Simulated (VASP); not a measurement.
# Y (Fm-3m) in VASP: further runs

Y is run at these levels: LDA; tasks: relaxation of cell and atoms, single point.

Everything below comes from runs of VASP 6.6.1. Logs are shortened: lines on timing, memory, paths and dates and some standing lists are left out, and cuts for length are marked.

## (1) The cell of the first run

The structure is cubic, space group Fm-3m (No. 225). The conventional cell has a = 4.931 Å, b = 4.931 Å, c = 4.931 Å, α = 90.00°, β = 90.00°, γ = 90.00°. Within 4.6 Å of Y (site symmetry m-3m) lie 12 Y at 3.49 Å.

This isn't the form of Y at room conditions, which is hcp.

## (2) Relaxation of cell and atoms, LDA

File INCAR:

```
SYSTEM = Y
ALGO = Normal
EDIFF = 1E-7
EDIFFG = -0.005
ENCUT = 500
GGA = CA
GGA_COMPAT = .False.
IBRION = 2
ISIF = 3
ISMEAR = -1
LASPH = .True.
LCHARG = .False.
LREAL = .False.
LWAVE = .False.
NELM = 120
NELMIN = 4
NSW = 60
PREC = Accurate
SIGMA = 0.08
```

File KPOINTS:

```
k-points
0
Gamma
  13 13 13
  0 0 0
```

File POSCAR:

```
Y
1.0
    0.0000000000      2.4653074648      2.4653074648
    2.4653074648      0.0000000000      2.4653074648
    2.4653074648      2.4653074648      0.0000000000
Y
1
Direct
    0.0000000000      0.0000000000      0.0000000000
```

Potentials or basis: VASP PAW LDA potentials, release 64 (Y_sv).

Started as:

```
cat potpaw_LDA.64/Y_sv/POTCAR > POTCAR
mpirun -np 1 vasp_std > vasp.out
```

OUTCAR:

```text
SYSTEM = Y
   EDIFF = 1E-7
   EDIFFG = -0.005
   ENCUT = 500
   GGA = CA
   IBRION = 2
   ISIF = 3
   ISMEAR = -1
   LASPH = .True.
   LREAL = .False.
   NELM = 120
   NELMIN = 4
   NSW = 60
   PREC = Accurate

 ion  position               nearest neighbor table
   1  0.000  0.000  0.000-

  LATTYP: Found a face centered cubic cell.
 ALAT       =     4.9306149296

  Lattice vectors:

 A1 = (   0.0000000000,   2.4653074648,   2.4653074648)
 A2 = (   2.4653074648,   0.0000000000,   2.4653074648)
 A3 = (   2.4653074648,   2.4653074648,   0.0000000000)

Analysis of symmetry for initial positions (statically):
=====================================================================
 Subroutine PRICEL returns:
 Original cell was already a primitive cell.

 Routine SETGRP: Setting up the symmetry group for a
 face centered cubic supercell.

 Subroutine GETGRP returns: Found 48 space group operations
 (whereof 48 operations were pure point group operations)
 out of a pool of 48 trial point group operations.

The static configuration has the point symmetry O_h .

Analysis of symmetry for dynamics (positions and initial velocities):
=====================================================================
 Subroutine PRICEL returns:
 Original cell was already a primitive cell.

 Routine SETGRP: Setting up the symmetry group for a
 face centered cubic supercell.

 Subroutine GETGRP returns: Found 48 space group operations
 (whereof 48 operations were pure point group operations)
 out of a pool of 48 trial point group operations.

The dynamic configuration has the point symmetry O_h .

 Subroutine INISYM returns: Found 48 space group operations
 (whereof 48 operations are pure point group operations),
 and found     1 'primitive' translations

----------------------------------------------------------------------------------------

                                     Primitive cell

  volume of cell :      29.9670

  direct lattice vectors                    reciprocal lattice vectors
     0.000000000  2.465307465  2.465307465    -0.202814459  0.202814459  0.202814459
     2.465307465  0.000000000  2.465307465     0.202814459 -0.202814459  0.202814459
     2.465307465  2.465307465  0.000000000     0.202814459  0.202814459 -0.202814459

  length of vectors
     3.486471252  3.486471252  3.486471252     0.351284948  0.351284948  0.351284948

  position of ions in fractional coordinates (direct lattice)
     0.000000000  0.000000000  0.000000000

  ion indices of the primitive-cell ions
   primitive index   ion index
                 1           1

----------------------------------------------------------------------------------------

 KPOINTS: k-points

Automatic generation of k-mesh.
 Grid dimensions read from file:
 generate k-points for:   13   13   13

 Generating k-lattice:

  Cartesian coordinates                     Fractional coordinates (reciprocal lattice)
    -0.015601112  0.015601112  0.015601112     0.076923077  0.000000000  0.000000000
     0.015601112 -0.015601112  0.015601112     0.000000000  0.076923077  0.000000000
     0.015601112  0.015601112 -0.015601112     0.000000000  0.000000000  0.076923077

  Length of vectors
     0.027021919  0.027021919  0.027021919

  Shift w.r.t. Gamma in fractional coordinates (k-lattice)
     0.000000000  0.000000000  0.000000000

 Subroutine IBZKPT returns following result:
 ===========================================

 Found     84 irreducible k-points:

 Following reciprocal coordinates:
            Coordinates               Weight
  0.000000  0.000000  0.000000      1.000000
  0.076923  0.000000  0.000000      8.000000
  0.153846  0.000000  0.000000      8.000000
  0.230769  0.000000  0.000000      8.000000
  0.307692  0.000000  0.000000      8.000000
  0.384615  0.000000  0.000000      8.000000
[... 16 lines left out ...]
  0.384615  0.153846  0.000000     24.000000
  0.461538  0.153846  0.000000     24.000000
 [... further k-points ...]
   k-points           NKPTS =     84   k-points in BZ     NKDIM =     84   number of bands    NBANDS=      9
   number of dos      NEDOS =    301   number of ions     NIONS =      1
   total plane-waves  NPLWV =  21952
   dimension x,y,z NGX =    28 NGY =   28 NGZ =   28
   dimension x,y,z NGXF=    56 NGYF=   56 NGZF=   56
   ions per type =               1
   NGX,Y,Z   is equivalent  to a cutoff of  13.35, 13.35, 13.35 a.u.
   NGXF,Y,Z  is equivalent  to a cutoff of  26.70, 26.70, 26.70 a.u.
 SYSTEM =  Y
   PREC   = accura    normal or accurate (medium, high low for compatibility)
   ISTART =      0    job   : 0-new  1-cont  2-samecut
   ICHARG =      2    charge: 1-file 2-atom 10-const
   ISPIN  =      1    spin polarized calculation?
   LNONCOLLINEAR =      F non collinear calculations
   LSORBIT =      F    spin-orbit coupling
   LASPH  =      T    aspherical Exc in radial PAW
   ENCUT  =  500.0 eV  36.75 Ry    6.06 a.u.   6.36  6.36  6.36*2*pi/ulx,y,z
   NELM   =    120;   NELMIN=  4; NELMDL= -5     # of ELM steps
   EDIFF  = 0.1E-06   stopping-criterion for ELM
   LREAL  =      F    real-space projection
   EDIFFG = -.5E-02   stopping-criterion for IOM
   NSW    =     60    number of steps for IOM
   IBRION =      2    ionic relax: 0-MD 1-quasi-New 2-CG
   NFREE  =      1    steps in history (QN), initial steepest desc. (CG)
   ISIF   =      3    stress and relaxation
   ISYM   =      2    0-nonsym 1-usesym 2-fastsym
   POTIM  = 0.5000    time-step for ionic-motion
   TEBEG  =    0.0;   TEEND  =   0.0 temperature during run
   PSTRESS=    0.0 pullay stress
   NELECT =      11.0000    total number of electrons
   NUPDOWN=      -1.0000    fix difference up-down
   EMIN   =  10.00;   EMAX   =-10.00  energy-range for DOS
   EFERMI =   0.00;   METHOD = LEGACY
   ISMEAR =    -1;   SIGMA  =   0.08  broadening in eV -4-tet -1-fermi 0-gaus
   EFERMI_NEDOS =   21; number of points for ismear=-14 and -15
   IALGO  =     38    algorithm
   IMIX   =      4    mixing-type and parameters
     AMIX     =   0.40;   BMIX     =  1.00
     AMIX_MAG =   1.60;   BMIX_MAG =  1.00
  volume/ion in A,a.u.               =      29.97       202.23
  Fermi-wavevector in a.u.,A,eV,Ry     =   1.172172  2.215084 18.694227  1.373987
  Thomas-Fermi vector in A             =   2.308605
   LORBIT       =      0    0 simple, 1 ext, 2 COOP (PROOUT), +10 PAW based schemes
   GGA     = CA    functional components
   LHFCALC =     F    Hartree Fock is set to
   AEXX    =    0.0000 exact exchange contribution
   IVDW    =     0    specifies the selected vdW correction
   LEPSILON=     F    determine dielectric tensor
   LRPA    =     F    only Hartree local field effects (RPA)
 conjugate gradient relaxation of ions
 non-spin polarized calculation
  energy-cutoff  :      500.00
  volume of cell :       29.97
 maximum number of plane-waves:       772
 NGX is ok and might be reduce to    28

--------------------------------------- Ionic step        1  -------------------------------------------

 number of electron      11.0000001 magnetization

 Free energy of the ion-electron system (eV)
  ---------------------------------------------------
  ext. energy  EPLUGINS =         0.00000000
  ---------------------------------------------------
  free energy    TOTEN  =        -6.95267084 eV

  energy without entropy =       -6.92326474  energy(sigma->0) =       -6.93796779

 E-fermi :   3.3338     XC(G=0): -10.0018

 val. band max:        3.3335095694   @ k =  -0.2308   0.3846   0.1538
 cond. band min:       3.3888971159   @ k =   0.3846   0.2308   0.0769
 fundamental gap:      0.0553875464
 Fermi energy:         3.3338364700

 k-point     1 :       0.0000    0.0000    0.0000
  band No.  band energies     occupation
      1     -38.9217      2.00000
      2     -18.6659      2.00000
      3     -18.6659      2.00000
      4     -18.6659      2.00000
      5      -1.5220      2.00000
      6       5.1518      0.00000
      7       5.1518      0.00000
      8       5.1518      0.00000
      9       7.3575      0.00000

 k-point     2 :       0.0769    0.0000    0.0000
  band No.  band energies     occupation
      1     -38.9163      2.00000
      2     -18.7123      2.00000
      3     -18.6716      2.00000
      4     -18.6716      2.00000
      5      -1.3591      2.00000
      6       4.9740      0.00000
      7       5.2281      0.00000
      8       5.2281      0.00000
      9       7.2698      0.00000
[... 321 lines left out ...]
 POSITION                                       TOTAL-FORCE (eV/Angst)
 -----------------------------------------------------------------------------------
      4.89357      4.89357      4.89357        -0.000000     -0.000000     -0.000000
 -----------------------------------------------------------------------------------
    total drift:                                0.000000      0.000000      0.000000

  FREE ENERGIE OF THE ION-ELECTRON SYSTEM (eV)
  ---------------------------------------------------
  free  energy   TOTEN  =        -6.9540943951 eV

  energy  without entropy=       -6.9255239330  energy(sigma->0) =       -6.93980916

--------------------------------------- Ionic step        3  -------------------------------------------

 number of electron      11.0000001 magnetization

 Free energy of the ion-electron system (eV)
  ---------------------------------------------------
  ext. energy  EPLUGINS =         0.00000000
  ---------------------------------------------------
  free energy    TOTEN  =        -6.95415122 eV

  energy without entropy =       -6.92545004  energy(sigma->0) =       -6.93980063

 E-fermi :   3.4304     XC(G=0): -10.0785

 val. band max:        3.4257341330   @ k =   0.4615   0.2308   0.0769
 cond. band min:       3.4323276186   @ k =  -0.2308   0.3846   0.1538
 fundamental gap:      0.0065934856
 Fermi energy:         3.4304179834

 k-point     1 :       0.0000    0.0000    0.0000
  band No.  band energies     occupation
      1     -38.7832      2.00000
      2     -18.5073      2.00000
      3     -18.5073      2.00000
      4     -18.5073      2.00000
      5      -1.4476      2.00000
      6       5.2692      0.00000
      7       5.2692      0.00000
      8       5.2692      0.00000
      9       7.5264      0.00000

 k-point     2 :       0.0769    0.0000    0.0000
  band No.  band energies     occupation
      1     -38.7773      2.00000
      2     -18.5568      2.00000
      3     -18.5133      2.00000
      4     -18.5133      2.00000
      5      -1.2811      2.00000
      6       5.0874      0.00000
      7       5.3472      0.00000
      8       5.3472      0.00000
      9       7.4357      0.00000
[... 286 lines left out ...]
 POSITION                                       TOTAL-FORCE (eV/Angst)
 -----------------------------------------------------------------------------------
      0.00000      0.00000      0.00000         0.000000      0.000000     -0.000000
 -----------------------------------------------------------------------------------
    total drift:                                0.000000     -0.000000     -0.000000

  FREE ENERGIE OF THE ION-ELECTRON SYSTEM (eV)
  ---------------------------------------------------
  free  energy   TOTEN  =        -6.9541512156 eV

  energy  without entropy=       -6.9254500447  energy(sigma->0) =       -6.93980063

 reached required accuracy - stopping structural energy minimisation
```

Run time: 61 s. Hardware: 1 thread of Intel Xeon (Emerald Rapids), shared host; peak memory 0.18 GiB.

What came out:

| Quantity | Value |
| --- | --- |
| Free energy | -6.9542 eV |
| Relaxed volume | 29.41 Å³/atom |
| Relaxed cell | a = 3.465 Å, b = 3.465 Å, c = 3.465 Å, α = 60.00°, β = 60.00°, γ = 60.00° |
| Space group after relaxing (to 0.1 Å) | Fm-3m (No. 225) |
| Energy gained by relaxing | 1.5 meV/atom |
| Ionic steps | 3 |
| Pressure after relaxing | 0.0 GPa |
| Band gap on the k mesh | zero (an odd number of electrons rules out a gap without spin polarisation) |

Step by step:
```csv
step,energy change (eV),largest force (eV/Å),pressure (GPa),volume (Å³)
1,0.0000,0.0000,-0.83,29.97
2,-0.0014,0.0000,0.17,29.30
3,-0.0015,0.0000,0.00,29.41
```

Final structure:
```
CELL_PARAMETERS angstrom
0.00000 2.44980 2.44980
2.44980 0.00000 2.44980
2.44980 2.44980 0.00000
ATOMIC_POSITIONS crystal
Y 0.00000 0.00000 0.00000
```

## (3) Single point, LDA (17.11 Å³/atom)

This run uses another cell than the first one, of 17.11 Å³/atom.

File INCAR:

```
PREC = Accurate
ENCUT = 500
EDIFF = 1E-6
ISMEAR = -1
SIGMA = 0.08
LREAL = False
LASPH = True
NELM = 120
ALGO = Normal
ISIF = 2
LWAVE = False
LCHARG = False
GGA = CA
NBANDS = 12
GGA_COMPAT = False
```

File KPOINTS:

```
regular mesh
0
Gamma
  13 13 13
```

File POSCAR:

```
Y
1.0
    0.0000000000      2.0451636482      2.0451636482
    2.0451636482      0.0000000000      2.0451636482
    2.0451636482      2.0451636482      0.0000000000
Y
1
Direct
    0.0000000000      0.0000000000      0.0000000000
```

Potentials or basis: VASP PAW LDA potentials, release 64 (Y_sv).

Started as:

```
cat potpaw_LDA.64/Y_sv/POTCAR > POTCAR
mpirun -np 1 vasp_std > vasp.out
```

Run time: 15 s. Hardware: 1 thread of Intel Xeon 8481C, shared host; peak memory 0.16 GiB.

The run converged. Its results:

| Item | Value |
| --- | --- |
| Free energy | -5.4914 eV |
| Pressure | 54.2 GPa |
| Band gap on the k mesh | zero (an odd number of electrons rules out a gap without spin polarisation) |

Levels at points of the mesh, in eV from the Fermi level:
| k point | band 2 | band 3 | band 4 | band 5 | band 6 | band 7 | band 8 | band 9 |
| --- | --- | --- | --- | --- | --- | --- | --- | --- |
| (0.00, 0.00, 0.00) | -20.14 | -20.14 | -20.14 | -4.57 | 2.17 | 2.17 | 2.17 | 6.34 |

Caveat: the cell stands under pressure.

The gap in the log of VASP goes by the Fermi energy; the results here count the filled bands.